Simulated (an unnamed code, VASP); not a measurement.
**Ag2O: VASP beside the unnamed code**

```
Ag O
1.0
     4.70649    0.00000    0.00000
     0.00000    4.70649    0.00000
     0.00000    0.00000    4.70649
Ag O
4 2
Cartesian
  1.1766 1.1766 1.1766
  1.1766 3.5299 3.5299
  3.5299 3.5299 1.1766
  3.5299 1.1766 3.5299
  0.0000 0.0000 0.0000
  2.3532 2.3532 2.3532
```

Alike in both runs: functional PBEsol; k mesh 8 × 8 × 8; occupations gaussian, width 0.1 eV; no spin polarisation.

The unnamed code relaxed the structure, and its values are those at the end. VASP's run is a single point on that final structure, the one shown.

```csv
,VASP,unnamed code
version,VASP 6.6.1,unnamed code
potentials or method,"VASP PAW PBE potentials, release 64 (Ag, O)","scalar-relativistic, plane waves, PAW"
plane-wave cutoff (eV),600,420
valence electrons in the cell,56,88
```

VASP gave:

- gap on the k mesh at the Fermi level (eV): none
- pressure (GPa): -0.3

Q: Which values does the unnamed code return?

A: gap on the k mesh at the Fermi level (eV): none; pressure (GPa): 0.0.

VASP's potentials were made for PBE, not for PBEsol. A gap of «none» marks a metal or a gap that the smearing closes. VASP's potentials hold 56 valence electrons a cell and the unnamed code's 88, so a difference there can come from the potentials and not from the codes.

Cost of the runs:

|  | VASP | unnamed code |
| --- | --- | --- |
| wall time | not given | 31 s |
| run on | 1 core | 2 threads |
| processor | Intel Xeon 6975P-C (Granite Rapids) | Arm Neoverse V2 |
| launch command | `mpirun -np 1 vasp_std > vasp.out` | `dft run input.yaml --threads 2 --pin off --max-ram 5120MiB --backend cpu --events-out ev --progress --plain --runs-dir out` |

Each run was timed once on a host shared with other jobs, which can slow it. The unnamed code's time covers its whole relaxation, of 7 steps. The unnamed code was a development build. These times show the scale of the cost.
